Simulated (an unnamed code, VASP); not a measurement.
**MoSeS in VASP and in the unnamed code**

```
S Mo Se
1.0
     5.36309    0.00000    0.00000
    -2.68155    4.64457    0.00000
     0.00000    0.00000   24.33664
S Mo Se
3 3 3
Direct
  0.50000 0.00000 0.54462
  0.16667 0.33333 0.54315
  0.83333 0.66667 0.54939
  0.83266 0.33237 0.61175
  0.49970 0.66734 0.61175
  0.16763 0.00030 0.61175
  0.50000 0.00000 0.68363
  0.16667 0.33333 0.68352
  0.83333 0.66667 0.68305
```

Alike in both runs: task single point; functional PBEsol; dispersion D4; k mesh 9 × 9 × 1; occupations gaussian, width 0.04 eV; no spin polarisation.

|  | VASP | unnamed code |
| --- | --- | --- |
| version | VASP 6.6.1 | unnamed code |
| potentials or method | VASP PAW PBE potentials, release 64 (S, Mo_sv, Se) | scalar-relativistic, plane waves, PAW |
| plane-wave cutoff (eV) | 400 | 420 |
| valence electrons in the cell | 78 | 108 |

|  | VASP | unnamed code | unnamed code less VASP |
| --- | --- | --- | --- |
| gap on the k mesh at the Fermi level (eV) | 1.49 | 1.49 | -0.002 |
| least direct gap on the mesh (eV) | 1.79 | 1.79 | -0.003 |
| rms of the force components (eV/Å) | 0.446 | 0.443 | -0.0034 |

VASP's potentials were made for PBE, not for PBEsol, and the unnamed code warns of the same on its side. Atom by atom the forces differ by 0.024 eV/Å (rms over components). VASP's potentials hold 78 valence electrons a cell and the unnamed code's 108, so a difference there can come from the potentials and not from the codes. The unnamed code's warnings: xc potential rough in thin density.

Cost of the runs:

- unnamed code: 31 s of wall time on 2 threads of an AMD EPYC 7R13 (Zen 3), started by `dft run input.yaml --threads 2 --pin off --max-ram 32768MiB --backend cpu --events-out ev --progress --plain --runs-dir out`.

Each run was timed once on a host shared with other jobs, which can slow it. A run may also have computed things that aren't shown. The unnamed code was a development build.
